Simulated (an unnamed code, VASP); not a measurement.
## MgZn2O3: VASP beside the unnamed code

```
Mg Zn O
1.0
     3.75362    0.00000    0.00000
    -1.87681    3.25073    0.00000
     0.00000    0.00000    6.26006
Mg Zn O
1 2 3
Direct
  0.00000 0.00000 0.00000
  0.33333 0.66667 0.29001
  0.33333 0.66667 0.70999
  0.66667 0.33333 0.00000
  0.00000 0.00000 0.50000
  0.33333 0.66667 0.00000
```

Alike in both runs: task single point; functional PBE; k mesh 6 × 6 × 4; occupations gaussian, width 0.1 eV; no spin polarisation.

|  | VASP | unnamed code |
| --- | --- | --- |
| version | VASP 6.6.1 | unnamed code |
| potentials or method | VASP PAW PBE potentials, release 64 (Mg_sv, Zn, O) | scalar-relativistic, plane waves, PAW |
| plane-wave cutoff (eV) | 840 | 420 |
| valence electrons in the cell | 52 | 52 |

The unnamed code gave:

```
gap on the k mesh at the Fermi level (eV)                     : none
pressure (GPa)                                                : 3.9
traceless stress, the component that is largest in VASP (GPa) : -3.38
rms of the force components (eV/Å)                            : 0.993
```

What did VASP give for the same quantities?

gap on the k mesh at the Fermi level (eV): none; pressure (GPa): 4.3; traceless stress, the component that is largest in VASP (GPa): -2.69; rms of the force components (eV/Å): 1.039.

Atom by atom the forces differ by 0.046 eV/Å (rms over components). A gap of «none» marks a metal or a gap that the smearing closes.

Time and hardware:

|  | VASP | unnamed code |
| --- | --- | --- |
| wall time | not given | 5.5 s |
| run on | 1 core | 1 thread |
| processor | Intel Xeon Platinum 8488C (Sapphire Rapids) | AMD EPYC 7R43 (Zen 3) |
| launch command | `mpirun -np 1 vasp_std > vasp.out` | `dft run input.yaml --threads 1 --pin off --max-ram 2560MiB --backend cpu --events-out ev --progress --plain --runs-dir out` |

Each run was timed once on a host shared with other jobs, which can slow it. A time includes anything else that the run computed. The unnamed code was a development build. These times show the scale of the cost.
